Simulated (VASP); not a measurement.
## Si16C17 (a cell with a defect): single point with PBE

The system is Si16C17 (a cell with a defect).

```xyz
33
Lattice="6.1879 0.0000 0.0000 -3.0940 5.3589 0.0000 0.0000 0.0000 10.1288" Properties=species:S:1:pos:R:3 pbc="T T T"
Si    1.5820    0.8163    9.9726
Si   -0.0565    1.8180    4.4279
Si   -0.1521    0.0375    6.8705
Si   -0.0512   -0.0157    1.9846
Si    0.0252    3.4977    9.4883
Si   -1.5904    4.4785    4.4241
Si   -1.6214    2.7206    6.9683
Si   -1.5754    2.6813    1.8947
Si    4.6918    0.8833    9.4995
Si    3.0555    1.8086    4.4202
Si    3.0632    0.0208    6.8785
Si    3.1058   -0.0220    1.9412
Si    3.0864    3.5529    9.5370
Si    1.4930    4.4947    4.3940
Si    1.4441    2.8084    6.8446
Si    1.5200    2.6949    1.9734
C     1.5016    0.9660    7.1663
C    -0.0490    1.7979    2.5524
C    -0.0636    0.0091    5.0124
C    -0.0619   -0.0752    0.1567
C    -0.0744    3.6376    7.5787
C    -1.5751    4.4674    2.5460
C    -1.5950    2.7010    5.0815
C    -1.5483    2.6658    0.0048
C     4.5460    0.9273    7.5850
C     3.0676    1.7863    2.5410
C     3.0655    0.0086    5.0180
C     3.1712   -0.0677    0.0763
C     3.0133    3.6237    7.6027
C     1.5136    4.4608    2.5736
C     1.5097    2.7366    4.9945
C     1.5655    2.7053    0.1357
C     0.9703    1.1981    8.4129
```

```json
{
 "Program": "VASP 6.6.1",
 "Task": "single point",
 "Functional": "PBE",
 "Potentials or basis": "VASP PAW PBE potentials, release 64 (Si, C)",
 "Cutoff": "520 eV",
 "k mesh": "1 × 1 × 1, shifted",
 "Occupations": "fermi-dirac, width 0.01 eV",
 "Spin": "no spin polarisation"
}
```

* Pressure: 6.1 GPa
* Largest force: 0.348 eV/Å
* Band gap on the k mesh: 0.81 eV

Forces on the atoms (eV/Å):
```
Si  -0.113  0.106 -0.102
Si   0.115 -0.061  0.038
Si   0.085 -0.060 -0.039
Si  -0.125 -0.005  0.048
Si  -0.046  0.024  0.055
Si   0.082 -0.058 -0.010
Si   0.074 -0.015 -0.025
Si  -0.093  0.083 -0.020
Si  -0.049  0.045 -0.019
Si   0.106 -0.064 -0.024
Si   0.075 -0.017 -0.043
Si  -0.112  0.030 -0.069
Si  -0.158  0.103  0.058
Si   0.109 -0.033 -0.024
Si   0.126  0.086 -0.054
Si  -0.046  0.104  0.048
C   -0.229 -0.166 -0.008
C    0.157 -0.119 -0.044
C   -0.086  0.025 -0.018
C    0.084 -0.144 -0.175
C   -0.071  0.020  0.016
C    0.157 -0.114  0.014
C   -0.086  0.047  0.013
C    0.065 -0.063  0.050
C   -0.064 -0.029 -0.010
C    0.189 -0.074  0.044
C   -0.099  0.141  0.053
C    0.075 -0.096  0.089
C   -0.071  0.045  0.016
C    0.114  0.020  0.068
C   -0.112  0.036  0.023
C    0.082  0.015 -0.207
C   -0.136  0.189  0.258
```

Stress tensor (GPa, compression positive):
```
 0.42 -0.15  1.60
-0.15  0.06 -1.90
 1.60 -1.90 17.85
```

Levels at points of the mesh, in eV from the valence-band top:
| k point | band 63 | band 64 | band 65 | band 66 | band 67 | band 68 | band 69 | band 70 |
| --- | --- | --- | --- | --- | --- | --- | --- | --- |
| (0.25, 0.25, 0.25) | -2.37 | -2.03 | -1.60 | -0.10 | 0.82 | 2.15 | 2.37 | 2.58 |

Wall time 9.3 min on 1 thread of Intel(R) Xeon(R) Processor (Emerald Rapids) (shared host), peak memory 0.47 GiB.

Caveat: the k points lie up to 0.59 Å⁻¹ apart.
